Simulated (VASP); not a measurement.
Os:

```xyz
2
Lattice="2.7352 0.0000 0.0000 -1.3676 2.3688 0.0000 0.0000 0.0000 4.3190" Properties=species:S:1:pos:R:3 pbc="T T T"
Os    0.0000    1.5792    1.0797
Os    1.3676    0.7896    3.2393
```

- Program: VASP 6.6.1
- Task: relaxation of cell and atoms
- Functional: revPBE
- Potentials or basis: VASP PAW PBE potentials, release 64 (Os)
- Cutoff: 600 eV
- k mesh: 13 × 13 × 7
- Occupations: fermi-dirac, width 0.1 eV
- Spin: no spin polarisation

At the start: pressure 11.4 GPa; volume 13.99 Å³/atom.

Problem. How do energy, volume and symmetry change on relaxing?

Solution. Over 9 steps the energy falls by 13.4 meV/atom and the volume is 14.38 Å³/atom (+2.8 %); space group P6_3/mmc (No. 194, to 0.1 Å) before and after.

The path:
```csv
step,energy change (eV),largest force (eV/Å),pressure (GPa),volume (Å³)
1,0.0000,0.0000,11.43,27.98
2,0.3840,0.0000,-33.79,32.22
3,-0.0266,0.0000,-0.59,28.79
4,-0.0266,0.0000,-0.04,28.75
5,-0.0266,0.0000,0.18,28.74
6,-0.0266,0.0000,0.20,28.74
7,-0.0268,0.0000,0.19,28.74
8,-0.0267,0.0000,-0.55,28.79
9,-0.0268,0.0000,0.02,28.75
```

Final structure:
```
Os
1.0
     2.76222    0.00000    0.00000
    -1.38111    2.39215    0.00000
     0.00000    0.00000    4.35142
Os
2
Direct
  0.33333 0.66667 0.25000
  0.66667 0.33333 0.75000
```

Caveat: the PAW data sets were made with another functional, which shifts forces and pressure a little.

Time and hardware: the revPBE cell relaxation behind this (2 atoms in its input) took 51 s of wall time on one MPI rank of Intel Xeon 6975P-C (Granite Rapids). Launch command: `mpirun -np 1 vasp_std > vasp.out`. The host was shared, so the time is rough.
